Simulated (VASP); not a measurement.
# Y (P6_3/mmc) in VASP: single point with PBE+D3(BJ)

Aim: the single point of Y with PBE+D3(BJ).

Everything below comes from runs of VASP 6.6.1. Logs are shortened: lines on timing, memory, paths and dates and some standing lists are left out, and cuts for length are marked.

### 1 The cell of the first run

It takes space group P6_3/mmc (No. 194, hexagonal). Conventional cell: a = 3.606 Å, b = 3.606 Å, c = 5.595 Å, α = 90.00°, β = 90.00°, γ = 120.00°. Y (site symmetry -6m2) has 12 Y at 3.49 to 3.61 Å within 4.6 Å.

### 2 Single point, PBE+D3(BJ)

The input, INCAR:

```
ALGO = Normal
EDIFF = 1E-6
ENCUT = 500
GGA = PE
GGA_COMPAT = F
ISIF = 2
ISMEAR = 0
IVDW = 12
LASPH = T
LCHARG = F
LREAL = F
LWAVE = F
NBANDS = 18
NELM = 120
PREC = Accurate
SIGMA = 0.1
```

The input, KPOINTS:

```
k-points
0
Gamma
  15 15 8
```

The input, POSCAR:

```
Y
1.0
    3.6059441807      0.0000000000      0.0000000000
   -1.8029720903      3.1228392651      0.0000000000
    0.0000000000      0.0000000000      5.5950240883
Y
2
Direct
    0.3333333333      0.6666666667      0.2500000000
    0.6666666667      0.3333333333      0.7500000000
```

Potentials or basis: VASP PAW PBE potentials, release 64 (Y_sv).

The run is started by

```
$ cat potpaw_PBE.64/Y_sv/POTCAR > POTCAR
$ mpirun -np 1 vasp_std > vasp.out
```

OUTCAR:

```text
EDIFF = 1E-6
   ENCUT = 500
   GGA = PE
   ISIF = 2
   ISMEAR = 0
   IVDW = 12
   LASPH = T
   LREAL = F
   NELM = 120
   PREC = Accurate
 IVDW          = 12

 ion  position               nearest neighbor table
   1  0.333  0.667  0.250-   2 3.49   2 3.49   2 3.49   2 3.49   2 3.49   2 3.49
   2  0.667  0.333  0.750-   1 3.49   1 3.49   1 3.49   1 3.49   1 3.49   1 3.49

  LATTYP: Found a hexagonal cell.
 ALAT       =     3.6059441807
 C/A-ratio  =     1.5516113972

  Lattice vectors:

 A1 = (   3.6059441807,   0.0000000000,   0.0000000000)
 A2 = (  -1.8029720903,   3.1228392651,   0.0000000000)
 A3 = (   0.0000000000,   0.0000000000,   5.5950240883)

Analysis of symmetry for initial positions (statically):
=====================================================================
 Subroutine PRICEL returns:
 Original cell was already a primitive cell.

 Routine SETGRP: Setting up the symmetry group for a
 hexagonal supercell.

 Subroutine GETGRP returns: Found 24 space group operations
 (whereof 12 operations were pure point group operations)
 out of a pool of 24 trial point group operations.

The static configuration has the point symmetry D_3d.
 The point group associated with its full space group is D_6h.

Analysis of symmetry for dynamics (positions and initial velocities):
=====================================================================
 Subroutine PRICEL returns:
 Original cell was already a primitive cell.

 Routine SETGRP: Setting up the symmetry group for a
 hexagonal supercell.

 Subroutine GETGRP returns: Found 24 space group operations
 (whereof 12 operations were pure point group operations)
 out of a pool of 24 trial point group operations.

The dynamic configuration has the point symmetry D_3d.
 The point group associated with its full space group is D_6h.

 Subroutine INISYM returns: Found 24 space group operations
 (whereof 12 operations are pure point group operations),
 and found     1 'primitive' translations

----------------------------------------------------------------------------------------

                                     Primitive cell

  volume of cell :      63.0044

  direct lattice vectors                    reciprocal lattice vectors
     3.605944181  0.000000000  0.000000000     0.277319878  0.160110706  0.000000000
    -1.802972090  3.122839265  0.000000000     0.000000000  0.320221412  0.000000000
     0.000000000  0.000000000  5.595024088     0.000000000  0.000000000  0.178730240

  length of vectors
     3.605944181  3.605944181  5.595024088     0.320221412  0.320221412  0.178730240

  position of ions in fractional coordinates (direct lattice)
     0.333333333  0.666666667  0.250000000
     0.666666667  0.333333333  0.750000000

  ion indices of the primitive-cell ions
   primitive index   ion index
                 1           1
                 2           2

----------------------------------------------------------------------------------------

 KPOINTS: k-points

Automatic generation of k-mesh.
 Grid dimensions read from file:
 generate k-points for:   15   15    8

 Generating k-lattice:

  Cartesian coordinates                     Fractional coordinates (reciprocal lattice)
     0.018487992  0.010674047  0.000000000     0.066666667  0.000000000  0.000000000
     0.000000000  0.021348094  0.000000000     0.000000000  0.066666667  0.000000000
     0.000000000  0.000000000  0.022341280     0.000000000  0.000000000  0.125000000

  Length of vectors
     0.021348094  0.021348094  0.022341280

  Shift w.r.t. Gamma in fractional coordinates (k-lattice)
     0.000000000  0.000000000  0.000000000

 Subroutine IBZKPT returns following result:
 ===========================================

 Found    135 irreducible k-points:

 Following reciprocal coordinates:
            Coordinates               Weight
  0.000000  0.000000  0.000000      1.000000
  0.066667  0.000000  0.000000      6.000000
  0.133333  0.000000  0.000000      6.000000
  0.200000  0.000000  0.000000      6.000000
  0.266667  0.000000  0.000000      6.000000
  0.333333  0.000000  0.000000      6.000000
[... 16 lines left out ...]
  0.333333  0.200000  0.000000     12.000000
  0.400000  0.200000  0.000000      6.000000
 [... further k-points ...]
   k-points           NKPTS =    135   k-points in BZ     NKDIM =    135   number of bands    NBANDS=     18
   number of dos      NEDOS =    301   number of ions     NIONS =      2
   total plane-waves  NPLWV =  32928
   dimension x,y,z NGX =    28 NGY =   28 NGZ =   42
   dimension x,y,z NGXF=    56 NGYF=   56 NGZF=   84
   ions per type =               2
   NGX,Y,Z   is equivalent  to a cutoff of  12.91, 12.91, 12.48 a.u.
   NGXF,Y,Z  is equivalent  to a cutoff of  25.82, 25.82, 24.96 a.u.
 SYSTEM =  unknown system
   PREC   = accura    normal or accurate (medium, high low for compatibility)
   ISTART =      0    job   : 0-new  1-cont  2-samecut
   ICHARG =      2    charge: 1-file 2-atom 10-const
   ISPIN  =      1    spin polarized calculation?
   LNONCOLLINEAR =      F non collinear calculations
   LSORBIT =      F    spin-orbit coupling
   LASPH  =      T    aspherical Exc in radial PAW
   ENCUT  =  500.0 eV  36.75 Ry    6.06 a.u.   6.57  6.57 10.20*2*pi/ulx,y,z
   NELM   =    120;   NELMIN=  2; NELMDL= -5     # of ELM steps
   EDIFF  = 0.1E-05   stopping-criterion for ELM
   LREAL  =      F    real-space projection
   EDIFFG = 0.1E-04   stopping-criterion for IOM
   NSW    =      0    number of steps for IOM
   IBRION =     -1    ionic relax: 0-MD 1-quasi-New 2-CG
   NFREE  =      0    steps in history (QN), initial steepest desc. (CG)
   ISIF   =      2    stress and relaxation
   ISYM   =      2    0-nonsym 1-usesym 2-fastsym
   POTIM  = 0.5000    time-step for ionic-motion
   TEBEG  =    0.0;   TEEND  =   0.0 temperature during run
   PSTRESS=    0.0 pullay stress
   NELECT =      22.0000    total number of electrons
   NUPDOWN=      -1.0000    fix difference up-down
   EMIN   =  10.00;   EMAX   =-10.00  energy-range for DOS
   EFERMI =   0.00;   METHOD = LEGACY
   ISMEAR =     0;   SIGMA  =   0.10  broadening in eV -4-tet -1-fermi 0-gaus
   EFERMI_NEDOS =   21; number of points for ismear=-14 and -15
   IALGO  =     38    algorithm
   IMIX   =      4    mixing-type and parameters
     AMIX     =   0.40;   BMIX     =  1.00
     AMIX_MAG =   1.60;   BMIX_MAG =  1.00
  volume/ion in A,a.u.               =      31.50       212.59
  Fermi-wavevector in a.u.,A,eV,Ry     =   1.152813  2.178501 18.081840  1.328978
  Thomas-Fermi vector in A             =   2.289461
   LORBIT       =      0    0 simple, 1 ext, 2 COOP (PROOUT), +10 PAW based schemes
   GGA     = PE    functional components
   LHFCALC =     F    Hartree Fock is set to
   AEXX    =    0.0000 exact exchange contribution
   IVDW    =    12    specifies the selected vdW correction
   LEPSILON=     F    determine dielectric tensor
   LRPA    =     F    only Hartree local field effects (RPA)
 non-spin polarized calculation
 Gauss-broadening in eV      SIGMA  =   0.10
  energy-cutoff  :      500.00
  volume of cell :       63.00
 maximum number of plane-waves:      1641
 NGX is ok and might be reduce to    28

 number of electron      22.0000002 magnetization

 Free energy of the ion-electron system (eV)
  ---------------------------------------------------
  ext. energy  EPLUGINS =         0.00000000
  ---------------------------------------------------
  free energy    TOTEN  =       -12.86319403 eV

  energy without entropy =      -12.84579665  energy(sigma->0) =      -12.85449534

 E-fermi :   3.1994     XC(G=0):  -9.5885

 val. band max:        3.1940084145   @ k =   0.3333   0.2667   0.3750
 cond. band min:       3.2072730540   @ k =   0.4000   0.0000   0.0000
 fundamental gap:      0.0132646396
 Fermi energy:         3.1994082511

 k-point     1 :       0.0000    0.0000    0.0000
  band No.  band energies     occupation
      1     -39.3833      2.00000
      2     -39.2919      2.00000
      3     -19.7188      2.00000
      4     -19.1735      2.00000
      5     -19.1735      2.00000
      6     -19.0663      2.00000
[... 10 lines left out ...]
     17       6.0219      0.00000
     18       6.0219      0.00000

 k-point     2 :       0.0667    0.0000    0.0000
  band No.  band energies     occupation
      1     -39.3807      2.00000
      2     -39.2910      2.00000
      3     -19.7097      2.00000
      4     -19.1915      2.00000
      5     -19.1798      2.00000
      6     -19.0854      2.00000
[... 10 lines left out ...]
     17       5.8885      0.00000
     18       5.9251      0.00000

 k-point     3 :       0.1333    0.0000    0.0000
  band No.  band energies     occupation
      1     -39.3732      2.00000
      2     -39.2888      2.00000
      3     -19.6832      2.00000
      4     -19.2422      2.00000
      5     -19.1972      2.00000
      6     -19.1383      2.00000
[... 10 lines left out ...]
     17       5.8929      0.00000
     18       5.9721      0.00000

 k-point     4 :       0.2000    0.0000    0.0000
  band No.  band energies     occupation
      1     -39.3619      2.00000
      2     -39.2857      2.00000
      3     -19.6416      2.00000
      4     -19.3174      2.00000
      5     -19.2218      2.00000
      6     -19.2138      2.00000
[... 375 lines left out ...]
      4     -19.4581      2.00000
      5     -19.4413      2.00000
      6     -19.3094      2.00000
[... 10 lines left out ...]
     17       7.8538      0.00000
     18       8.6760      0.00000

 k-point    23 :       0.3333    0.2000    0.0000
  band No.  band energies     occupation
      1     -39.3081      2.00000
      2     -39.2835      2.00000
      3     -19.5366      2.00000
      4     -19.4385      2.00000
      5     -19.4068      2.00000
      6     -19.3528      2.00000
[... 10 lines left out ...]
     17       8.1925      0.00000
     18       8.6558      0.00000

 k-point    24 :       0.4000    0.2000    0.0000
  band No.  band energies     occupation
      1     -39.3037      2.00000
      2     -39.2851      2.00000
      3     -19.5502      2.00000
      4     -19.4304      2.00000
      5     -19.3817      2.00000
      6     -19.3757      2.00000
[... 10 lines left out ...]
     17       8.3412      0.00000
     18       8.6559      0.00000

 [... further k-points ...]

------------------------ aborting loop because EDIFF is reached ----------------------------------------

 Edisp (eV)   -0.69930

 E8    (eV) :    -0.3688

  FORCE on cell =-STRESS in cart. coord.  units (eV):
  Direction    XX          YY          ZZ          XY          YZ          ZX
  --------------------------------------------------------------------------------------
  -------------------------------------------------------------------------------------
  Total      -0.05719    -0.05719    -0.05253    -0.00000     0.00000     0.00000
  in kB      -1.45443    -1.45443    -1.33579    -0.00000     0.00000     0.00000
  external pressure =       -1.41 kB  Pullay stress =        0.00 kB

 VOLUME and BASIS-vectors are now :
 -----------------------------------------------------------------------------
  energy-cutoff  :      500.00
  volume of cell :       63.00
      direct lattice vectors                 reciprocal lattice vectors
     3.605944181  0.000000000  0.000000000     0.277319878  0.160110706  0.000000000
    -1.802972090  3.122839265  0.000000000     0.000000000  0.320221412  0.000000000
     0.000000000  0.000000000  5.595024088     0.000000000  0.000000000  0.178730240

 POSITION                                       TOTAL-FORCE (eV/Angst)
 -----------------------------------------------------------------------------------
     -0.00000      2.08189      1.39876        -0.000000      0.000000      0.000000
      1.80297      1.04095      4.19627         0.000000     -0.000000      0.000000
 -----------------------------------------------------------------------------------
    total drift:                               -0.000000      0.000000     -0.000000

  FREE ENERGIE OF THE ION-ELECTRON SYSTEM (eV)
  ---------------------------------------------------
  free  energy   TOTEN  =       -13.5624923059 eV

  energy  without entropy=      -13.5450949215  energy(sigma->0) =      -13.55379361
```

It took 2.6 min on 1 thread of Intel Xeon (Emerald Rapids), shared host; peak memory 0.29 GiB.

What came out:

| Item | Value |
| --- | --- |
| Free energy | -13.5625 eV |
| Pressure | -0.1 GPa |
| Band gap on the k mesh | zero (bands 11 and 12 overlap by 1.56 eV) |
| Dispersion energy per atom | -0.350 eV |

Levels at points of the mesh, in eV from the Fermi level:
```tsv
k point	band 8	band 9	band 10	band 11	band 12	band 13	band 14	band 15
(0.00, 0.00, 0.00)	-22.22	-4.75	-1.90	1.10	1.77	1.77	2.19	2.43
(0.00, 0.00, 0.50)	-22.32	-3.23	-3.23	1.02	1.02	1.67	1.67	1.67
```
